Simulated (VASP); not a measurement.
# Li2AlO (P4/nmm) in VASP: notebook, part 2 of 2

VASP 6.6.1.

### Step 3. Single point, PBE

This run uses another cell than the first one, of 11.85 Å³/atom.

Contents of INCAR:

```
PREC = Accurate ; ENCUT = 750
EDIFF = 1E-6 ; ISMEAR = 0
SIGMA = 0.2 ; LREAL = F
LASPH = T ; NELM = 120
ALGO = Normal ; ISIF = 2
LWAVE = F ; LCHARG = F
GGA = PE ; NBANDS = 25
GGA_COMPAT = F
```

Contents of KPOINTS:

```
regular mesh
0
Gamma
  5 5 2
```

Contents of POSCAR:

```
Li2AlO
1.0
    3.6471225547      0.0000000000      0.0000000000
    0.0000000000      3.6471225547      0.0000000000
    0.0000000000      0.0000000000      7.1273703025
Li Al O
4 2 2
Direct
    0.5000000000      0.0000000000      0.1989718057
    0.0000000000      0.5000000000      0.8010281943
    0.5000000000      0.5000000000      0.5000000000
    0.0000000000      0.0000000000      0.5000000000
    0.0000000000      0.5000000000      0.1573345175
    0.5000000000      0.0000000000      0.8426654825
    0.5000000000      0.5000000000      0.0000000000
    0.0000000000      0.0000000000      0.0000000000
```

Potentials or basis: VASP PAW PBE potentials, release 64 (Li_sv, Al, O).

Started as:

```console
> cat potpaw_PBE.64/Li_sv/POTCAR potpaw_PBE.64/Al/POTCAR potpaw_PBE.64/O/POTCAR > POTCAR
> mpirun -np 1 vasp_std > vasp.out
```

OUTCAR:

```text
PREC = Accurate
   ENCUT = 750
   EDIFF = 1E-6
   ISMEAR = 0
   LREAL = F
   LASPH = T
   NELM = 120
   ISIF = 2
   GGA = PE

 ion  position               nearest neighbor table
   1  0.500  0.000  0.199-   6 2.54   5 2.60   5 2.60   5 2.60   5 2.60
   2  0.000  0.500  0.801-   5 2.54   6 2.60   6 2.60   6 2.60   6 2.60
   3  0.500  0.500  0.500-   4 2.58   4 2.58   4 2.58   4 2.58
   4  0.000  0.000  0.500-   3 2.58   3 2.58   3 2.58   3 2.58
   5  0.000  0.500  0.157-   7 2.14   8 2.14   8 2.14   7 2.14   2 2.54   1 2.60   1 2.60   1 2.60
                             1 2.60
   6  0.500  0.000  0.843-   7 2.14   8 2.14   7 2.14   8 2.14   1 2.54   2 2.60   2 2.60   2 2.60
                             2 2.60
   7  0.500  0.500  0.000-   5 2.14   6 2.14   6 2.14   5 2.14
   8  0.000  0.000  0.000-   5 2.14   6 2.14   5 2.14   6 2.14

  LATTYP: Found a simple tetragonal cell.
 ALAT       =     3.6471225547
 C/A-ratio  =     1.9542448041

  Lattice vectors:

 A1 = (   3.6471225547,   0.0000000000,   0.0000000000)
 A2 = (   0.0000000000,   3.6471225547,   0.0000000000)
 A3 = (   0.0000000000,   0.0000000000,   7.1273703025)

Analysis of symmetry for initial positions (statically):
=====================================================================
 Subroutine PRICEL returns:
 Original cell was already a primitive cell.

 Routine SETGRP: Setting up the symmetry group for a
 simple tetragonal supercell.

 Subroutine GETGRP returns: Found 16 space group operations
 (whereof  8 operations were pure point group operations)
 out of a pool of 16 trial point group operations.

The static configuration has the point symmetry D_2d.
 The point group associated with its full space group is D_4h.

Analysis of symmetry for dynamics (positions and initial velocities):
=====================================================================
 Subroutine PRICEL returns:
 Original cell was already a primitive cell.
[... 131 lines left out ...]
  Thomas-Fermi vector in A             =   2.252198
   LORBIT       =      0    0 simple, 1 ext, 2 COOP (PROOUT), +10 PAW based schemes
   GGA     = PE    functional components
   LHFCALC =     F    Hartree Fock is set to
   AEXX    =    0.0000 exact exchange contribution
   IVDW    =     0    specifies the selected vdW correction
   LEPSILON=     F    determine dielectric tensor
   LRPA    =     F    only Hartree local field effects (RPA)
 non-spin polarized calculation
 Gauss-broadening in eV      SIGMA  =   0.20
  energy-cutoff  :      750.00
  volume of cell :       94.80
 maximum number of plane-waves:      4444
 NGX is ok and might be reduce to    36

 number of electron      30.0000002 magnetization

 Free energy of the ion-electron system (eV)
  ---------------------------------------------------
  ext. energy  EPLUGINS =         0.00000000
  ---------------------------------------------------
  free energy    TOTEN  =       -31.97148557 eV

  energy without entropy =      -31.94674761  energy(sigma->0) =      -31.95911659

 E-fermi :   5.5704     XC(G=0):  -9.5048

 val. band max:        5.3922345628   @ k =   0.4000   0.4000   0.5000
 cond. band min:       5.6186095134   @ k =   0.4000   0.0000   0.0000
 fundamental gap:      0.2263749506
 Fermi energy:         5.5704283867

 k-point     1 :       0.0000    0.0000    0.0000
  band No.  band energies     occupation
      1     -41.6412      2.00000
      2     -41.6391      2.00000
      3     -40.8964      2.00000
      4     -40.8227      2.00000
      5     -15.9286      2.00000
      6     -13.7069      2.00000
[... 325 lines left out ...]
     24      12.5700      0.00000
     25      13.5379      0.00000

------------------------ aborting loop because EDIFF is reached ----------------------------------------

  FORCE on cell =-STRESS in cart. coord.  units (eV):
  Direction    XX          YY          ZZ          XY          YZ          ZX
  --------------------------------------------------------------------------------------
  -------------------------------------------------------------------------------------
  Total       -0.0959014     -0.0959014     -0.1506021      0.0000000      0.0000000      0.0000000
  in kB       -1.6207106     -1.6207106     -2.5451394      0.0000000      0.0000000      0.0000000
  external PRESSURE =      -1.9288535 kB  Pullay stress =       0.0000000 kB

 VOLUME and BASIS-vectors are now :
 -----------------------------------------------------------------------------
  energy-cutoff  :      750.00
  volume of cell :       94.80
      direct lattice vectors                 reciprocal lattice vectors
     3.647122555  0.000000000  0.000000000     0.274188757  0.000000000  0.000000000
     0.000000000  3.647122555  0.000000000     0.000000000  0.274188757  0.000000000
     0.000000000  0.000000000  7.127370303     0.000000000  0.000000000  0.140304202

 POSITION                                       TOTAL-FORCE (eV/Angst)
 -----------------------------------------------------------------------------------
      1.82356      0.00000      1.41815         0.000000     -0.000000     -0.003534
      0.00000      1.82356      5.70922        -0.000000     -0.000000      0.003534
      1.82356      1.82356      3.56369         0.000000     -0.000000      0.000000
      0.00000      0.00000      3.56369        -0.000000      0.000000      0.000000
      0.00000      1.82356      1.12138        -0.000000     -0.000000     -0.003647
      1.82356      0.00000      6.00599        -0.000000      0.000000      0.003647
      1.82356      1.82356      0.00000         0.000000     -0.000000      0.000000
      0.00000      0.00000      0.00000        -0.000000      0.000000      0.000000
 -----------------------------------------------------------------------------------
    total drift:                                0.000000      0.000000     -0.000000

  FREE ENERGIE OF THE ION-ELECTRON SYSTEM (eV)
  ---------------------------------------------------
  free  energy   TOTEN  =       -31.9714855715 eV

  energy  without entropy=      -31.9467476084  energy(sigma->0) =      -31.95911659
```

Run time: 66 s. Hardware: 1 thread of Intel Xeon (Emerald Rapids), shared host; peak memory 0.28 GiB.

Results:

| Property | Result |
| --- | --- |
| Free energy | -31.9715 eV |
| Pressure | -0.2 GPa |
| Largest force | 0.004 eV/Å |
| Band gap on the k mesh | zero (bands 15 and 16 overlap by 2.13 eV) |

Forces on the atoms (eV/Å):
```
Li   0.000  0.000 -0.004
Li   0.000  0.000  0.004
Li   0.000  0.000  0.000
Li   0.000  0.000  0.000
Al   0.000  0.000 -0.004
Al   0.000  0.000  0.004
O    0.000  0.000  0.000
O    0.000  0.000  0.000
```

Caveat: the k points lie up to 0.44 Å⁻¹ apart, too coarse for converged energies and pressures of a metal.

The gap in the log of VASP goes by the Fermi energy; the results here count the filled bands.